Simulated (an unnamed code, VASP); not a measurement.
# One calculation of Mo, two programs

INCAR

```
PREC = Accurate
ENCUT = 520
EDIFF = 1E-7
ISMEAR = 0
SIGMA = 0.15
LREAL = False
LASPH = True
NELM = 80
ALGO = Fast
ISIF = 2
LWAVE = False
LCHARG = False
GGA = PS
NBANDS = 13
```

Contents of KPOINTS:

```
Automatic mesh
0
Gamma
  22 22 22
```

POSCAR

```
Mo
1.0
   -1.4531750000      1.5710000000      1.5710000000
    1.4531750000     -1.5710000000      1.5710000000
    1.4531750000      1.5710000000     -1.5710000000
Mo
1
Direct
    0.0000000000      0.0000000000      0.0000000000
```

Input for the unnamed code:

```yaml
crystal:
  lattice:
    - [-1.453175, 1.571, 1.571]
    - [1.453175, -1.571, 1.571]
    - [1.453175, 1.571, -1.571]
  atoms:
    - { symbol: Mo, position: [0.0, 0.0, 0.0] }
basis:
  ecutwfc: 420
kpoints:
  mp_grid: { grid: [22, 22, 22] }
hamiltonian:
  xc: pbesol
scf:
  occupations: { method: gaussian, width: 0.15 }
output:
  forces: true
  stress: true
  eigenvalues: true
```

Change from the starting cell: strain -0.0750 x Voigt [1, 0, 0, 0, 0, 0], atoms carried along.

Alike in both runs: task single point; functional PBEsol; k mesh 22 × 22 × 22; occupations gaussian, width 0.15 eV; no spin polarisation.

```csv
,VASP,unnamed code
version,VASP 6.6.1,unnamed code
potentials or method,"VASP PAW PBE potentials, release 64 (Mo_sv)","scalar-relativistic, plane waves, PAW"
plane-wave cutoff (eV),520,420
valence electrons in the cell,14,14
```

The unnamed code gave:

* gap on the k mesh at the Fermi level (eV): none
* pressure (GPa): 22.1
* traceless stress, the component that is largest in VASP (GPa): 18.88

Question: Estimate VASP's values.

Answer: gap on the k mesh at the Fermi level (eV): none; pressure (GPa): 22.9; traceless stress, the component that is largest in VASP (GPa): 18.88.

VASP's potentials were made for PBE, not for PBEsol. A gap of «none» marks a metal or a gap that the smearing closes. With one functional, cell and mesh, what is left measures potentials, basis and numerics.

How long it took:

- unnamed code: 9.3 s of wall time on 1 thread of an Intel Xeon at 2.7 GHz, started by `dft run input.yaml --threads 1 --pin off --max-ram 2560MiB --backend cpu --events-out ev --progress --plain --runs-dir out`.

Each time is that of a single run on a shared host, so it is rough. A run may also have computed things that aren't shown. The unnamed code was a development build.
